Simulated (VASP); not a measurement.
# Pt (P6_3/mmc) in VASP: notebook

The runs below take Pt through single point, with PBE.

Program: VASP 6.6.1. These are calculated values, not measurements. Logs are shortened: lines on timing, memory, paths and dates and some standing lists are left out, and cuts for length are marked.

**1. The cell of the first run**

Symmetry: P6_3/mmc, No. 194, hexagonal system. Conventional cell: a = 2.807 Å, b = 2.807 Å, c = 13.752 Å, α = 90.00°, β = 90.00°, γ = 120.00°. Pt (site symmetry -6m2) has 12 Pt at 2.81 Å within 3.7 Å. Pt (site symmetry 3m) has 12 Pt at 2.81 Å within 3.7 Å.

This isn't the form of Pt at room conditions, which is fcc.

**2. Single point, PBE**

INCAR reads:

```
PREC     = Accurate       # precision mode
ENCUT    = 400            # plane-wave cutoff, eV
EDIFF    = 1E-6           # SCF threshold, eV
ISMEAR   = 1              # smearing method
SIGMA    = 0.1            # smearing width, eV
LREAL    = F              # projectors in reciprocal space
LASPH    = T              # aspherical terms in the spheres
NELM     = 120            # most SCF steps
ALGO     = Normal         # electronic algorithm
ISIF     = 2              # what is computed and relaxed
LWAVE    = F              # write WAVECAR
LCHARG   = F              # write CHGCAR
GGA      = PE             # functional
NBANDS   = 39             # bands
GGA_COMPAT= F
```

KPOINTS reads:

```
regular mesh
0
Gamma
  21 21 6
```

POSCAR reads:

```
Pt
1.0
    2.8070643778      0.0000000000      0.0000000000
   -1.4035321889      2.4309889972      0.0000000000
    0.0000000000      0.0000000000     13.7517473400
Pt
6
Direct
    0.0000000000      0.0000000000      0.0000000000
    0.3333330000      0.6666670000      0.1666667035
    0.6666670000      0.3333330000      0.3333334070
    0.0000000000      0.0000000000      0.5000001105
    0.6666670000      0.3333330000      0.6666668139
    0.3333330000      0.6666670000      0.8333335174
```

Potentials or basis: VASP PAW PBE potentials, release 64 (Pt).

Run with:

```console
> cat potpaw_PBE.64/Pt/POTCAR > POTCAR
> mpirun -np 1 vasp_std > vasp.out
```

OUTCAR:

```text
PREC = Accurate
   ENCUT = 400
   EDIFF = 1E-6
   ISMEAR = 1
   LREAL = F
   LASPH = T
   NELM = 120
   ISIF = 2
   GGA = PE

 ion  position               nearest neighbor table
   1  0.000  0.000  0.000-   6 2.81   6 2.81   6 2.81   2 2.81   2 2.81   2 2.81
   2  0.333  0.667  0.167-   3 2.81   1 2.81   3 2.81   1 2.81   1 2.81   3 2.81
   3  0.667  0.333  0.333-   2 2.81   4 2.81   2 2.81   4 2.81   4 2.81   2 2.81
   4  0.000  0.000  0.500-   5 2.81   3 2.81   5 2.81   3 2.81   5 2.81   3 2.81
   5  0.667  0.333  0.667-   6 2.81   4 2.81   6 2.81   4 2.81   4 2.81   6 2.81
   6  0.333  0.667  0.833-   1 2.81   1 2.81   1 2.81   5 2.81   5 2.81   5 2.81

  LATTYP: Found a hexagonal cell.
 ALAT       =     2.8070643778
 C/A-ratio  =     4.8989782524

  Lattice vectors:

 A1 = (   2.8070643778,   0.0000000000,   0.0000000000)
 A2 = (  -1.4035321889,   2.4309889972,   0.0000000000)
 A3 = (   0.0000000000,   0.0000000000,  13.7517473400)

Analysis of symmetry for initial positions (statically):
=====================================================================
 Subroutine PRICEL returns:
 Original cell was already a primitive cell.

 Routine SETGRP: Setting up the symmetry group for a
 hexagonal supercell.

 Subroutine GETGRP returns: Found 24 space group operations
 (whereof 12 operations were pure point group operations)
 out of a pool of 24 trial point group operations.

The static configuration has the point symmetry D_3h.
 The point group associated with its full space group is D_6h.

Analysis of symmetry for dynamics (positions and initial velocities):
=====================================================================
 Subroutine PRICEL returns:
 Original cell was already a primitive cell.

 Routine SETGRP: Setting up the symmetry group for a
 hexagonal supercell.

 Subroutine GETGRP returns: Found 24 space group operations
 (whereof 12 operations were pure point group operations)
 out of a pool of 24 trial point group operations.

The dynamic configuration has the point symmetry D_3h.
 The point group associated with its full space group is D_6h.

 Subroutine INISYM returns: Found 24 space group operations
 (whereof 12 operations are pure point group operations),
 and found     1 'primitive' translations

----------------------------------------------------------------------------------------

[... 96 lines left out ...]
   LSORBIT =      F    spin-orbit coupling
   LASPH  =      T    aspherical Exc in radial PAW
   ENCUT  =  400.0 eV  29.40 Ry    5.42 a.u.   4.58  4.58 22.43*2*pi/ulx,y,z
   NELM   =    120;   NELMIN=  2; NELMDL= -5     # of ELM steps
   EDIFF  = 0.1E-05   stopping-criterion for ELM
   LREAL  =      F    real-space projection
   EDIFFG = 0.1E-04   stopping-criterion for IOM
   NSW    =      0    number of steps for IOM
   IBRION =     -1    ionic relax: 0-MD 1-quasi-New 2-CG
   NFREE  =      0    steps in history (QN), initial steepest desc. (CG)
   ISIF   =      2    stress and relaxation
   ISYM   =      2    0-nonsym 1-usesym 2-fastsym
   POTIM  = 0.5000    time-step for ionic-motion
   TEBEG  =    0.0;   TEEND  =   0.0 temperature during run
   PSTRESS=    0.0 pullay stress
   NELECT =      60.0000    total number of electrons
   NUPDOWN=      -1.0000    fix difference up-down
   EMIN   =  10.00;   EMAX   =-10.00  energy-range for DOS
   EFERMI =   0.00;   METHOD = LEGACY
   ISMEAR =     1;   SIGMA  =   0.10  broadening in eV -4-tet -1-fermi 0-gaus
   EFERMI_NEDOS =   21; number of points for ismear=-14 and -15
   IALGO  =     38    algorithm
   IMIX   =      4    mixing-type and parameters
     AMIX     =   0.40;   BMIX     =  1.00
     AMIX_MAG =   1.60;   BMIX_MAG =  1.00
  volume/ion in A,a.u.               =      15.64       105.55
  Fermi-wavevector in a.u.,A,eV,Ry     =   1.410352  2.665179 27.063247  1.989093
  Thomas-Fermi vector in A             =   2.532315
   LORBIT       =      0    0 simple, 1 ext, 2 COOP (PROOUT), +10 PAW based schemes
   GGA     = PE    functional components
   LHFCALC =     F    Hartree Fock is set to
   AEXX    =    0.0000 exact exchange contribution
   IVDW    =     0    specifies the selected vdW correction
   LEPSILON=     F    determine dielectric tensor
   LRPA    =     F    only Hartree local field effects (RPA)
 non-spin polarized calculation
 Methfessel and Paxton  Order N= 1 SIGMA  =   0.10
  energy-cutoff  :      400.00
  volume of cell :       93.84
 maximum number of plane-waves:      1736
   NGX =  9   NGY =  9   NGZ = 45

 number of electron      59.9999957 magnetization

 Free energy of the ion-electron system (eV)
  ---------------------------------------------------
  ext. energy  EPLUGINS =         0.00000000
  ---------------------------------------------------
  free energy    TOTEN  =       -36.45618278 eV

  energy without entropy =      -36.45420400  energy(sigma->0) =      -36.45552319

 E-fermi :  10.5760     XC(G=0): -13.2725

 val. band max:       10.5718390141   @ k =   0.2381   0.2381   0.0000
 cond. band min:      10.5763918347   @ k =   0.1905   0.0476   0.5000
 fundamental gap:      0.0045528205
 Fermi energy:        10.5760224033

 k-point     1 :       0.0000    0.0000    0.0000
  band No.  band energies     occupation
      1       0.7651      2.00000
      2       1.7729      2.00000
      3       1.7835      2.00000
      4       3.4318      2.00000
      5       3.4386      2.00000
      6       3.6259      2.00000
[... 997 lines left out ...]
     38      21.1115      0.00000
     39      21.2397      0.00000

 [... further k-points ...]
[... 5 lines left out ...]
  --------------------------------------------------------------------------------------
  -------------------------------------------------------------------------------------
  Total       -0.4653265     -0.4653265      0.7503771     -0.0000000     -0.0000000     -0.0000000
  in kB       -7.9446567     -7.9446563     12.8114084     -0.0000000     -0.0000000     -0.0000000
  external PRESSURE =      -1.0259682 kB  Pullay stress =       0.0000000 kB

 VOLUME and BASIS-vectors are now :
 -----------------------------------------------------------------------------
  energy-cutoff  :      400.00
  volume of cell :       93.84
      direct lattice vectors                 reciprocal lattice vectors
     2.807064378  0.000000000  0.000000000     0.356244056  0.205677607  0.000000000
    -1.403532189  2.430988997  0.000000000     0.000000000  0.411355214  0.000000000
     0.000000000  0.000000000 13.751747340     0.000000000  0.000000000  0.072718032

 POSITION                                       TOTAL-FORCE (eV/Angst)
 -----------------------------------------------------------------------------------
      0.00000      0.00000      0.00000        -0.000000     -0.000000      0.000000
     -0.00000      1.62066      2.29196         0.000000      0.000000      0.198456
      1.40353      0.81033      4.58392        -0.000000     -0.000000     -0.198456
      0.00000      0.00000      6.87588        -0.000000     -0.000000      0.000000
      1.40353      0.81033      9.16783        -0.000000     -0.000000      0.198456
     -0.00000      1.62066     11.45979         0.000000      0.000000     -0.198456
 -----------------------------------------------------------------------------------
    total drift:                                0.000000      0.000000     -0.001576

  FREE ENERGIE OF THE ION-ELECTRON SYSTEM (eV)
  ---------------------------------------------------
  free  energy   TOTEN  =       -36.4561827823 eV

  energy  without entropy=      -36.4542039951  energy(sigma->0) =      -36.45552319
```

OSZICAR:

```text
N       E                     dE             d eps       ncg     rms          rms(c)
DAV:   1     0.317427375363E+03    0.31743E+03   -0.26017E+04 15296   0.119E+03
DAV:   2    -0.289838804458E+02   -0.34641E+03   -0.32638E+03 16471   0.288E+02
DAV:   3    -0.386261029790E+02   -0.96422E+01   -0.93722E+01 16970   0.474E+01
DAV:   4    -0.387241332907E+02   -0.98030E-01   -0.97808E-01 16437   0.476E+00
DAV:   5    -0.387256365168E+02   -0.15032E-02   -0.15028E-02 17411   0.563E-01    0.285E+01
DAV:   6    -0.366777848580E+02    0.20479E+01   -0.43057E+00 16075   0.121E+01    0.151E+01
DAV:   7    -0.365078683224E+02    0.16992E+00   -0.11399E+00 16733   0.596E+00    0.460E+00
DAV:   8    -0.368707616010E+02   -0.36289E+00   -0.34788E+00 16345   0.969E+00    0.721E+00
DAV:   9    -0.364622048331E+02    0.40856E+00   -0.12218E+00 16285   0.705E+00    0.154E+00
DAV:  10    -0.364563880453E+02    0.58168E-02   -0.50018E-02 17392   0.119E+00    0.502E-01
DAV:  11    -0.364561716462E+02    0.21640E-03   -0.12114E-03 16238   0.196E-01    0.915E-02
DAV:  12    -0.364561753803E+02   -0.37341E-05   -0.17214E-04 17407   0.583E-02    0.218E-02
DAV:  13    -0.364561809719E+02   -0.55916E-05   -0.10658E-05 16179   0.197E-02    0.108E-02
DAV:  14    -0.364561829734E+02   -0.20015E-05   -0.84526E-07  9154   0.544E-03    0.183E-03
DAV:  15    -0.364561827823E+02    0.19112E-06   -0.35972E-07  8300   0.289E-03
   1 F= -.36456183E+02 E0= -.36455523E+02  d E =-.197879E-02
```

Wall time 7.4 min (1 thread of Oxide Virtual Turin-like, shared host); peak memory 0.39 GiB.

Results:

| Property | Result |
| --- | --- |
| Free energy | -36.4562 eV |
| Pressure | -0.1 GPa |
| Largest force | 0.198 eV/Å |
| Band gap on the k mesh | zero (bands 30 and 31 overlap by 1.54 eV) |

Forces on the atoms (eV/Å):
```
Pt   0.000  0.000  0.000
Pt   0.000  0.000  0.198
Pt   0.000  0.000 -0.198
Pt   0.000  0.000  0.000
Pt   0.000  0.000  0.198
Pt   0.000  0.000 -0.198
```

Caveat: spin-orbit coupling is left out, which moves the levels of the heavy elements.

**3. Single point, PBE**

This run uses another cell than the first one, of 15.72 Å³/atom.

INCAR reads:

```
  PREC = Accurate
  ENCUT = 400
  EDIFF = 1E-6
  ISMEAR = 1
  SIGMA = 0.1
  LREAL = False
  LASPH = True
  NELM = 120
  ALGO = Normal
  ISIF = 2
  LWAVE = False
  LCHARG = False
  GGA = PE
  NBANDS = 39
  GGA_COMPAT = False
```

KPOINTS is that of step 2.

POSCAR reads:

```
Pt
1.0
    2.8070643408      0.0000000000      0.0000000000
   -1.4035321704      2.4309890292      0.0000000000
    0.0000000000      0.0000000000     13.8227952131
Pt
6
Direct
    0.0000000000      0.0000000000      0.0000000000
    0.3333333333      0.6666666667      0.1674415241
    0.6666666667      0.3333333333      0.3325584759
    0.0000000000      0.0000000000      0.5000000000
    0.6666666667      0.3333333333      0.6674415241
    0.3333333333      0.6666666667      0.8325584759
```

Potentials or basis: VASP PAW PBE potentials, release 64 (Pt).

Run with:

```console
> cat potpaw_PBE.64/Pt/POTCAR > POTCAR
> mpirun -np 1 vasp_std > vasp.out
```

Run time: 8.7 min. Hardware: 1 thread of Oxide Virtual Turin-like, shared host; peak memory 0.39 GiB.

It converged, with:

```yaml
Free_energy: -36.4620 eV
Pressure: -1.4 GPa
Band_gap_on_the_k_mesh: zero (bands 30 and 31 overlap by 1.53 eV)
```

Stress tensor (GPa, compression positive):
```
-1.82  0.00  0.00
 0.00 -1.82  0.00
 0.00  0.00 -0.42
```

Levels at points of the mesh, in eV from the Fermi level:
| k point | band 27 | band 28 | band 29 | band 30 | band 31 | band 32 | band 33 | band 34 |
| --- | --- | --- | --- | --- | --- | --- | --- | --- |
| (0.00, 0.00, 0.00) | -1.72 | -1.34 | -1.34 | -0.81 | -0.81 | -0.55 | -0.55 | -0.34 |
| (0.00, 0.00, 0.50) | -1.44 | -1.44 | -1.17 | -1.17 | -1.17 | -1.17 | -0.23 | -0.23 |

Caveat: spin-orbit coupling is left out, which moves the levels of the heavy elements.
